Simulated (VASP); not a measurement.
# FeSi (P2_13) in VASP: further runs

Runs on FeSi. Level: PBE. Tasks: single point, relaxation of cell and atoms, relaxation of the atoms.

All numbers are computed with VASP 6.6.1; they aren't measurements. Logs are shortened: lines on timing, memory, paths and dates and some standing lists are left out, and cuts for length are marked.

## 1. The cell of the first run

It takes space group P2_13 (No. 198, cubic). The conventional cell has a = 4.448 Å, b = 4.448 Å, c = 4.448 Å, α = 90.00°, β = 90.00°, γ = 90.00°. Within 3.0 Å of Fe (site symmetry 3) lie 7 Si at 2.27 to 2.50 Å and 6 Fe at 2.73 Å. Si (site symmetry 3) has 7 Fe at 2.27 to 2.50 Å and 6 Si at 2.76 Å within 3.0 Å.

## 2. Single point, PBE

File INCAR:

```
SYSTEM = FeSi
PREC = Accurate ; ENCUT = 520
EDIFF = 1E-6 ; ISMEAR = 0
SIGMA = 0.01 ; LREAL = .False.
LASPH = .True. ; NELM = 60
ALGO = Normal ; ISIF = 2
LWAVE = .False. ; LCHARG = .False.
GGA = PE ; NBANDS = 34
```

File KPOINTS:

```
Automatic mesh
0
Gamma
  8 8 8
  0 0 0
```

File POSCAR:

```
FeSi
1.0
    4.4479696384      0.0000000000      0.0000000000
    0.0000000000      4.4479696384      0.0000000000
    0.0000000000      0.0000000000      4.4479696384
Fe Si
4 4
Direct
    0.1359900668      0.1359900668      0.1359900668
    0.3640099332      0.8640099332      0.6359900668
    0.6359900668      0.3640099332      0.8640099332
    0.8640099332      0.6359900668      0.3640099332
    0.8407102850      0.8407102850      0.8407102850
    0.6592897150      0.1592897150      0.3407102850
    0.3407102850      0.6592897150      0.1592897150
    0.1592897150      0.3407102850      0.6592897150
```

Potentials or basis: VASP PAW PBE potentials, release 64 (Fe, Si).

Run with:

```console
$ cat potpaw_PBE.64/Fe/POTCAR potpaw_PBE.64/Si/POTCAR > POTCAR
$ mpirun -np 1 vasp_std > vasp.out
```

OUTCAR:

```text
SYSTEM = FeSi
   PREC = Accurate
   ENCUT = 520
   EDIFF = 1E-6
   ISMEAR = 0
   LREAL = .False.
   LASPH = .True.
   NELM = 60
   ISIF = 2
   GGA = PE

 ion  position               nearest neighbor table
   1  0.136  0.136  0.136-   5 2.27   6 2.31   7 2.31   8 2.31   7 2.50   8 2.50   6 2.50   3 2.73
                             4 2.73   2 2.73   2 2.73   4 2.73   3 2.73
   2  0.364  0.864  0.636-   6 2.27   5 2.31   7 2.31   8 2.31   7 2.50   8 2.50   5 2.50   1 2.73
                             1 2.73   3 2.73   3 2.73   4 2.73   4 2.73
   3  0.636  0.364  0.864-   7 2.27   6 2.31   5 2.31   8 2.31   8 2.50   6 2.50   5 2.50   1 2.73
                             4 2.73   2 2.73   2 2.73   4 2.73   1 2.73
   4  0.864  0.636  0.364-   8 2.27   6 2.31   7 2.31   5 2.31   6 2.50   5 2.50   7 2.50   1 2.73
                             3 2.73   2 2.73   1 2.73   2 2.73   3 2.73
   5  0.841  0.841  0.841-   1 2.27   2 2.31   3 2.31   4 2.31   3 2.50   4 2.50   2 2.50   6 2.76
                             7 2.76   8 2.76   6 2.76   8 2.76   7 2.76
   6  0.659  0.159  0.341-   2 2.27   1 2.31   3 2.31   4 2.31   3 2.50   4 2.50   1 2.50   8 2.76
                             5 2.76   5 2.76   7 2.76   7 2.76   8 2.76
   7  0.341  0.659  0.159-   3 2.27   2 2.31   1 2.31   4 2.31   4 2.50   2 2.50   1 2.50   8 2.76
                             5 2.76   8 2.76   6 2.76   6 2.76   5 2.76
   8  0.159  0.341  0.659-   4 2.27   2 2.31   3 2.31   1 2.31   2 2.50   1 2.50   3 2.50   7 2.76
                             5 2.76   7 2.76   5 2.76   6 2.76   6 2.76

  LATTYP: Found a simple cubic cell.
 ALAT       =     4.4479696384

  Lattice vectors:

 A1 = (   4.4479696384,   0.0000000000,   0.0000000000)
 A2 = (   0.0000000000,   4.4479696384,   0.0000000000)
 A3 = (   0.0000000000,   0.0000000000,   4.4479696384)

Analysis of symmetry for initial positions (statically):
=====================================================================
 Subroutine PRICEL returns:
 Original cell was already a primitive cell.

 Routine SETGRP: Setting up the symmetry group for a
 simple cubic supercell.

 Subroutine GETGRP returns: Found 12 space group operations
 (whereof  3 operations were pure point group operations)
 out of a pool of 48 trial point group operations.

The static configuration has the point symmetry C_3 .
 The point group associated with its full space group is T   .

Analysis of symmetry for dynamics (positions and initial velocities):
=====================================================================
 Subroutine PRICEL returns:
 Original cell was already a primitive cell.

 Routine SETGRP: Setting up the symmetry group for a
 simple cubic supercell.

 Subroutine GETGRP returns: Found 12 space group operations
 (whereof  3 operations were pure point group operations)
 out of a pool of 48 trial point group operations.

The dynamic configuration has the point symmetry C_3 .
 The point group associated with its full space group is T   .

 Subroutine INISYM returns: Found 12 space group operations
 (whereof  3 operations are pure point group operations),
 and found     1 'primitive' translations

----------------------------------------------------------------------------------------

                                     Primitive cell

  volume of cell :      88.0006

  direct lattice vectors                    reciprocal lattice vectors
     4.447969638  0.000000000  0.000000000     0.224821678  0.000000000  0.000000000
     0.000000000  4.447969638  0.000000000     0.000000000  0.224821678  0.000000000
     0.000000000  0.000000000  4.447969638     0.000000000  0.000000000  0.224821678

  length of vectors
     4.447969638  4.447969638  4.447969638     0.224821678  0.224821678  0.224821678

  position of ions in fractional coordinates (direct lattice)
     0.135990067  0.135990067  0.135990067
     0.364009933  0.864009933  0.635990067
     0.635990067  0.364009933  0.864009933
     0.864009933  0.635990067  0.364009933
     0.840710285  0.840710285  0.840710285
     0.659289715  0.159289715  0.340710285
     0.340710285  0.659289715  0.159289715
     0.159289715  0.340710285  0.659289715

  ion indices of the primitive-cell ions
   primitive index   ion index
                 1           1
                 2           2
                 3           3
                 4           4
                 5           5
                 6           6
                 7           7
                 8           8

----------------------------------------------------------------------------------------

 KPOINTS: Automatic mesh

Automatic generation of k-mesh.
 Grid dimensions read from file:
 generate k-points for:    8    8    8

 Generating k-lattice:

  Cartesian coordinates                     Fractional coordinates (reciprocal lattice)
     0.028102710  0.000000000  0.000000000     0.125000000  0.000000000  0.000000000
     0.000000000  0.028102710  0.000000000     0.000000000  0.125000000  0.000000000
     0.000000000  0.000000000  0.028102710     0.000000000  0.000000000  0.125000000

  Length of vectors
     0.028102710  0.028102710  0.028102710

  Shift w.r.t. Gamma in fractional coordinates (k-lattice)
     0.000000000  0.000000000  0.000000000

 Subroutine IBZKPT returns following result:
 ===========================================

 Found     45 irreducible k-points:

 Following reciprocal coordinates:
            Coordinates               Weight
  0.000000  0.000000  0.000000      1.000000
  0.125000  0.000000  0.000000      6.000000
  0.250000  0.000000  0.000000      6.000000
  0.375000  0.000000  0.000000      6.000000
  0.500000  0.000000  0.000000      3.000000
  0.125000  0.125000  0.000000     12.000000
[... 16 lines left out ...]
  0.250000  0.125000  0.125000     24.000000
  0.375000  0.125000  0.125000     24.000000
 [... further k-points ...]
   k-points           NKPTS =     45   k-points in BZ     NKDIM =     45   number of bands    NBANDS=     34
   number of dos      NEDOS =    301   number of ions     NIONS =      8
   total plane-waves  NPLWV =  46656
   dimension x,y,z NGX =    36 NGY =   36 NGZ =   36
   dimension x,y,z NGXF=    72 NGYF=   72 NGZF=   72
   ions per type =               4   4
   NGX,Y,Z   is equivalent  to a cutoff of  13.46, 13.46, 13.46 a.u.
   NGXF,Y,Z  is equivalent  to a cutoff of  26.91, 26.91, 26.91 a.u.
 SYSTEM =  FeSi
   PREC   = accura    normal or accurate (medium, high low for compatibility)
   ISTART =      0    job   : 0-new  1-cont  2-samecut
   ICHARG =      2    charge: 1-file 2-atom 10-const
   ISPIN  =      1    spin polarized calculation?
   LNONCOLLINEAR =      F non collinear calculations
   LSORBIT =      F    spin-orbit coupling
   LASPH  =      T    aspherical Exc in radial PAW
   ENCUT  =  520.0 eV  38.22 Ry    6.18 a.u.   8.27  8.27  8.27*2*pi/ulx,y,z
   NELM   =     60;   NELMIN=  2; NELMDL= -5     # of ELM steps
   EDIFF  = 0.1E-05   stopping-criterion for ELM
   LREAL  =      F    real-space projection
   EDIFFG = 0.1E-04   stopping-criterion for IOM
   NSW    =      0    number of steps for IOM
   IBRION =     -1    ionic relax: 0-MD 1-quasi-New 2-CG
   NFREE  =      0    steps in history (QN), initial steepest desc. (CG)
   ISIF   =      2    stress and relaxation
   ISYM   =      2    0-nonsym 1-usesym 2-fastsym
   POTIM  = 0.5000    time-step for ionic-motion
   TEBEG  =    0.0;   TEEND  =   0.0 temperature during run
   PSTRESS=    0.0 pullay stress
   NELECT =      48.0000    total number of electrons
   NUPDOWN=      -1.0000    fix difference up-down
   EMIN   =  10.00;   EMAX   =-10.00  energy-range for DOS
   EFERMI =   0.00;   METHOD = LEGACY
   ISMEAR =     0;   SIGMA  =   0.01  broadening in eV -4-tet -1-fermi 0-gaus
   EFERMI_NEDOS =   21; number of points for ismear=-14 and -15
   IALGO  =     38    algorithm
   IMIX   =      4    mixing-type and parameters
     AMIX     =   0.40;   BMIX     =  1.00
     AMIX_MAG =   1.60;   BMIX_MAG =  1.00
  volume/ion in A,a.u.               =      11.00        74.23
  Fermi-wavevector in a.u.,A,eV,Ry     =   1.337602  2.527700 24.343243  1.789178
  Thomas-Fermi vector in A             =   2.466137
   LORBIT       =      0    0 simple, 1 ext, 2 COOP (PROOUT), +10 PAW based schemes
   GGA     = PE    functional components
   LHFCALC =     F    Hartree Fock is set to
   AEXX    =    0.0000 exact exchange contribution
   IVDW    =     0    specifies the selected vdW correction
   LEPSILON=     F    determine dielectric tensor
   LRPA    =     F    only Hartree local field effects (RPA)
 non-spin polarized calculation
 Gauss-broadening in eV      SIGMA  =   0.01
  energy-cutoff  :      520.00
  volume of cell :       88.00
 maximum number of plane-waves:      2392
 NGX is ok and might be reduce to    36

 number of electron      48.0000013 magnetization

 Free energy of the ion-electron system (eV)
  ---------------------------------------------------
  ext. energy  EPLUGINS =         0.00000000
  ---------------------------------------------------
  free energy    TOTEN  =       -58.78214631 eV

  energy without entropy =      -58.78214631  energy(sigma->0) =      -58.78214631

 E-fermi :   9.7883     XC(G=0): -12.7992

 val. band max:        9.7216959110   @ k =  -0.1250   0.3750   0.0000
 cond. band min:       9.8833723884   @ k =   0.2500   0.2500   0.0000
 fundamental gap:      0.1616764774
 Fermi energy:         9.7883128632

 k-point     1 :       0.0000    0.0000    0.0000
  band No.  band energies     occupation
      1      -3.5180      2.00000
      2       1.8375      2.00000
      3       1.8375      2.00000
      4       1.8375      2.00000
      5       4.6742      2.00000
      6       4.6742      2.00000
[... 26 lines left out ...]
     33      14.0344      0.00000
     34      14.0344      0.00000

 k-point     2 :       0.1250    0.0000    0.0000
  band No.  band energies     occupation
      1      -3.4020      2.00000
      2       1.0740      2.00000
      3       1.9058      2.00000
      4       2.4069      2.00000
      5       4.2043      2.00000
      6       4.7480      2.00000
[... 26 lines left out ...]
     33      14.1608      0.00000
     34      14.2861      0.00000

 k-point     3 :       0.2500    0.0000    0.0000
  band No.  band energies     occupation
      1      -3.0579      2.00000
      2       0.1351      2.00000
      3       2.1060      2.00000
      4       2.8623      2.00000
      5       3.9242      2.00000
      6       4.9071      2.00000
[... 26 lines left out ...]
     33      14.4200      0.00000
     34      14.4295      0.00000

 k-point     4 :       0.3750    0.0000    0.0000
  band No.  band energies     occupation
      1      -2.4982      2.00000
      2      -0.8450      2.00000
      3       2.4202      2.00000
      4       3.0712      2.00000
      5       3.8821      2.00000
      6       4.7818      2.00000
[... 26 lines left out ...]
     33      14.6544      0.00000
     34      14.7359      0.00000

 k-point     5 :       0.5000    0.0000    0.0000
  band No.  band energies     occupation
      1      -1.7468      2.00000
      2      -1.7468      2.00000
      3       2.8001      2.00000
      4       2.8001      2.00000
      5       4.2841      2.00000
      6       4.2841      2.00000
[... 621 lines left out ...]
 k-point    22 :       0.1250    0.1250    0.1250
  band No.  band energies     occupation
      1      -3.1718      2.00000
      2       0.8283      2.00000
      3       1.4860      2.00000
      4       2.6858      2.00000
      5       4.1244      2.00000
      6       4.8523      2.00000
[... 26 lines left out ...]
     33      13.9361      0.00000
     34      14.4659      0.00000

 k-point    23 :       0.2500    0.1250    0.1250
  band No.  band energies     occupation
      1      -2.8317      2.00000
      2       0.2298      2.00000
      3       1.5257      2.00000
      4       2.8096      2.00000
      5       3.9211      2.00000
      6       4.6872      2.00000
[... 26 lines left out ...]
     33      14.2214      0.00000
     34      14.3918      0.00000

 k-point    24 :       0.3750    0.1250    0.1250
  band No.  band energies     occupation
      1      -2.2795      2.00000
      2      -0.6679      2.00000
      3       1.8666      2.00000
      4       2.7896      2.00000
      5       3.7126      2.00000
      6       4.4501      2.00000
[... 26 lines left out ...]
     33      13.9559      0.00000
     34      14.6841      0.00000

 [... further k-points ...]

------------------------ aborting loop because EDIFF is reached ----------------------------------------

  FORCE on cell =-STRESS in cart. coord.  units (eV):
  Direction    XX          YY          ZZ          XY          YZ          ZX
  --------------------------------------------------------------------------------------
  -------------------------------------------------------------------------------------
  Total        0.0988733      0.0988733      0.0988733      0.0000000      0.0000000     -0.0000000
  in kB        1.8001320      1.8001320      1.8001320      0.0000000      0.0000000     -0.0000000
  external PRESSURE =       1.8001320 kB  Pullay stress =       0.0000000 kB

 VOLUME and BASIS-vectors are now :
 -----------------------------------------------------------------------------
  energy-cutoff  :      520.00
  volume of cell :       88.00
      direct lattice vectors                 reciprocal lattice vectors
     4.447969638  0.000000000  0.000000000     0.224821678  0.000000000  0.000000000
     0.000000000  4.447969638  0.000000000     0.000000000  0.224821678  0.000000000
     0.000000000  0.000000000  4.447969638     0.000000000  0.000000000  0.224821678

 POSITION                                       TOTAL-FORCE (eV/Angst)
 -----------------------------------------------------------------------------------
      0.60488      0.60488      0.60488         0.020546      0.020546      0.020546
      1.61911      3.84309      2.82886        -0.020546     -0.020546      0.020546
      2.82886      1.61911      3.84309         0.020546     -0.020546     -0.020546
      3.84309      2.82886      1.61911        -0.020546      0.020546     -0.020546
      3.73945      3.73945      3.73945         0.001688      0.001688      0.001688
      2.93250      0.70852      1.51547        -0.001688     -0.001688      0.001688
      1.51547      2.93250      0.70852         0.001688     -0.001688     -0.001688
      0.70852      1.51547      2.93250        -0.001688      0.001688     -0.001688
 -----------------------------------------------------------------------------------
    total drift:                               -0.000001     -0.000001     -0.000000

  FREE ENERGIE OF THE ION-ELECTRON SYSTEM (eV)
  ---------------------------------------------------
  free  energy   TOTEN  =       -58.7821463096 eV

  energy  without entropy=      -58.7821463096  energy(sigma->0) =      -58.78214631
```

Wall time 3.9 min (1 thread of Intel Xeon 8259CL, shared host); peak memory 0.26 GiB.

What came out:

```yaml
Free_energy: -58.7821 eV
Pressure: 0.2 GPa
Largest_force: 0.036 eV/Å
Band_gap_on_the_k_mesh: 0.16 eV (least direct gap 0.17 eV)
```

Forces in eV/Å, atoms in the order of the input:
```
Fe   0.021  0.021  0.021
Fe  -0.021 -0.021  0.021
Fe   0.021 -0.021 -0.021
Fe  -0.021  0.021 -0.021
Si   0.002  0.002  0.002
Si  -0.002 -0.002  0.002
Si   0.002 -0.002 -0.002
Si  -0.002  0.002 -0.002
```

A k mesh can miss the band edges. Spin polarisation is off, so any magnetic state and its effect on volume and gap are missing.

## 3. Single point, PBE

File INCAR:

```
PREC = Accurate ; ENCUT = 520
EDIFF = 1E-6 ; ISMEAR = 0
SIGMA = 0.01 ; LREAL = False
LASPH = True ; NELM = 80
ALGO = Normal ; ISIF = 2
LWAVE = False ; LCHARG = True
GGA = PE ; LELF = True
LVHAR = True ; NBANDS = 34
```

File KPOINTS:

```
regular mesh
0
Gamma
  8 8 8
```

POSCAR is that of step 2.

Potentials or basis: VASP PAW PBE potentials, release 64 (Fe, Si).

Run with:

```console
$ cat potpaw_PBE.64/Fe/POTCAR potpaw_PBE.64/Si/POTCAR > POTCAR
$ mpirun -np 1 vasp_std > vasp.out
```

Run time: 3.4 min. Hardware: 1 thread of Intel Xeon 8259CL, shared host; peak memory 0.26 GiB.

The run converged. Its results:

```yaml
Free_energy: -58.7821 eV
Pressure: 0.2 GPa
Largest_force: 0.036 eV/Å
Band_gap_on_the_k_mesh: 0.16 eV (least direct gap 0.17 eV)
```

Forces in eV/Å, atoms in the order of the input:
```
Fe   0.021  0.021  0.021
Fe  -0.021 -0.021  0.021
Fe   0.021 -0.021 -0.021
Fe  -0.021  0.021 -0.021
Si   0.002  0.002  0.002
Si  -0.002 -0.002  0.002
Si   0.002 -0.002 -0.002
Si  -0.002  0.002 -0.002
```

Levels at points of the mesh, in eV from the valence-band top:
```tsv
k point	band 20	band 21	band 22	band 23	band 24	band 25	band 26	band 27	band 28	band 29
(0.00, 0.00, 0.00)	-0.28	-0.28	-0.28	-0.04	-0.04	0.66	0.66	0.66	3.03	3.03
(0.50, 0.00, 0.00)	-1.24	-0.38	-0.38	-0.01	-0.01	0.20	0.20	1.72	1.72	2.22
(0.50, 0.50, 0.00)	-1.26	-1.01	-1.01	-0.36	-0.36	0.64	0.64	1.30	1.30	2.70
(0.50, 0.50, 0.50)	-0.73	-0.67	-0.67	-0.67	-0.67	0.50	0.50	0.50	0.50	5.64
```

A k mesh can miss the band edges. Spin polarisation is off, so any magnetic state and its effect on volume and gap are missing.

(Continued in part 2 of 2.)
